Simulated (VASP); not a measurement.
Input of a VASP 6.6.1 run:

POSCAR

```
CaF2
1.0
    0.0000000000      2.7310000000      2.7310000000
    2.7310000000      0.0000000000      2.7310000000
    2.7310000000      2.7310000000      0.0000000000
Ca F
1 2
Direct
    0.0000000000      0.0000000000      0.0000000000
    0.7500000000      0.7500000000      0.7500000000
    0.2500000000      0.2500000000      0.2500000000
```

The input INCAR.step1:

```
SYSTEM = CaF2
ALGO = Normal
EDIFF = 1E-6
EFERMI = MIDGAP
ENCUT = 460
GGA = AM
GGA_COMPAT = .False.
ISMEAR = 0
LASPH = .True.
LCHARG = .True.
LREAL = .False.
LWAVE = .False.
NBANDS = 30
NELM = 120
PREC = Accurate
SIGMA = 0.03
```

KPOINTS.step1

```
k-points
0
Gamma
  7 7 7
```

Contents of INCAR.step2:

```
SYSTEM = CaF2
ALGO = Normal
EDIFF = 1E-6
EFERMI = MIDGAP
EMAX = 10.6495
EMIN = -14.3505
ENCUT = 460
GGA = AM
GGA_COMPAT = .False.
ICHARG = 11
ISMEAR = -5
LASPH = .True.
LCHARG = .False.
LORBIT = 11
LREAL = .False.
LWAVE = .False.
NBANDS = 30
NEDOS = 2001
NELM = 120
PREC = Accurate
```

The input KPOINTS.step2:

```
Automatic mesh
0
Gamma
  12 12 12
  0 0 0
```

Potentials or basis: VASP PAW PBE potentials, release 64 (Ca_sv, F).

Launch:

```bash
$ cat potpaw_PBE.64/Ca_sv/POTCAR potpaw_PBE.64/F/POTCAR > POTCAR
$ cp INCAR.step1 INCAR
$ cp KPOINTS.step1 KPOINTS
$ mpirun -np 1 vasp_std > vasp.out
$ cp INCAR.step2 INCAR
$ cp KPOINTS.step2 KPOINTS
$ mpirun -np 1 vasp_std > vasp.out
```

(1) Predict the band gap on the k mesh.

Results:

(1) 7.33 eV (least direct gap 7.59 eV).

Time and hardware: the VASP run behind this (3 atoms in its input) took 48 s on one MPI rank of Intel Xeon Platinum 8259CL (Skylake/Cascade Lake). The host was shared, so the time is rough.
